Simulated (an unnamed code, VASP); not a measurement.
**Zn2GeO3 in VASP and in the unnamed code**

```
CELL_PARAMETERS angstrom
2.93648 0.00000 0.00000
0.00000 2.93648 0.00000
0.00000 0.00000 10.92722
ATOMIC_POSITIONS crystal
Zn 0.50000 0.50000 0.86814
Zn 0.50000 0.50000 0.13186
Ge 0.00000 0.00000 0.00000
O 0.00000 0.00000 0.66477
O 0.00000 0.00000 0.33523
O 0.50000 0.50000 0.50000
```

Change from the starting cell: species swapped into the Er2Mg3Ru type (P4/mmm, No. 123).

Alike in both runs: task single point; functional PBE; k mesh 6 × 6 × 2; occupations gaussian, width 0.1 eV; no spin polarisation.

|  | VASP | unnamed code |
| --- | --- | --- |
| version | VASP 6.6.1 | unnamed code |
| potentials or method | VASP PAW PBE potentials, release 64 (Zn, Ge_d, O) | scalar-relativistic, plane waves, PAW |
| plane-wave cutoff (eV) | 520 | 420 |
| valence electrons in the cell | 56 | 56 |

VASP gave:

* gap on the k mesh at the Fermi level (eV): none
* pressure (GPa): -0.7
* traceless stress, the component that is largest in VASP (GPa): -7.57
* rms of the force components (eV/Å): 1.165

Question: Which values does the unnamed code return?

Answer: gap on the k mesh at the Fermi level (eV): none; pressure (GPa): -0.8; traceless stress, the component that is largest in VASP (GPa): -7.53; rms of the force components (eV/Å): 1.157.

Atom by atom the forces differ by 0.009 eV/Å (rms over components). A gap of «none» marks a metal or a gap that the smearing closes. The functional is the same, so the differences come from potentials, cutoffs and numerics.

Cost of the runs:

|  | VASP | unnamed code |
| --- | --- | --- |
| wall time | not given | 2.7 s |
| run on | 1 core | 1 thread |
| processor | Intel Xeon Platinum 8488C (Sapphire Rapids) | Intel Xeon Platinum 8488C (Sapphire Rapids) |
| launch command | `mpirun -np 1 vasp_std > vasp.out` | `dft run input.yaml --threads 1 --pin off --max-ram 2560MiB --backend cpu --events-out ev --progress --plain --runs-dir out` |

Each time is that of a single run on a host shared with other jobs, which can slow it. A time includes anything else that the run computed. The unnamed code was a development build.
